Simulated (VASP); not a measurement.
A run of VASP 6.6.1 is set up as follows.

File INCAR:

```
SYSTEM = Br
ALGO = Normal
EDIFF = 1E-6
ENCUT = 500
GGA_COMPAT = .False.
ISIF = 2
ISMEAR = -1
LASPH = .True.
LCHARG = .False.
LREAL = .False.
LWAVE = .False.
NBANDS = 10
NELM = 120
PREC = Accurate
SIGMA = 0.1
```

Contents of KPOINTS:

```
k-points
0
Gamma
  12 12 12
  0 0 0
```

File POSCAR:

```
Br
1.0
    2.2534725681      0.0000000000      0.0000000000
    0.0000000000      2.2534725681      0.0000000000
    0.0000000000      0.0000000000      2.2534725681
Br
1
Direct
    0.0000000000      0.0000000000      0.0000000000
```

Potentials or basis: VASP PAW LDA potentials, release 64 (Br).

The run is started by

```bash
$ cat potpaw_LDA.64/Br/POTCAR > POTCAR
$ mpirun -np 1 vasp_std > vasp.out
```

Q: Predict the band gap on the k mesh.

A: Zero (an odd number of electrons rules out a gap without spin polarisation).

Q: Estimate the pressure.

A: 229.9 GPa.

Caveat: the cell stands under pressure; an odd number of electrons without spin polarisation forces a metal; a magnetic or distorted state may lie lower.

Run time: the LDA single point behind this needed 3.2 s (wall time) on one MPI rank of Intel Xeon 8481C. The host was shared with other jobs.
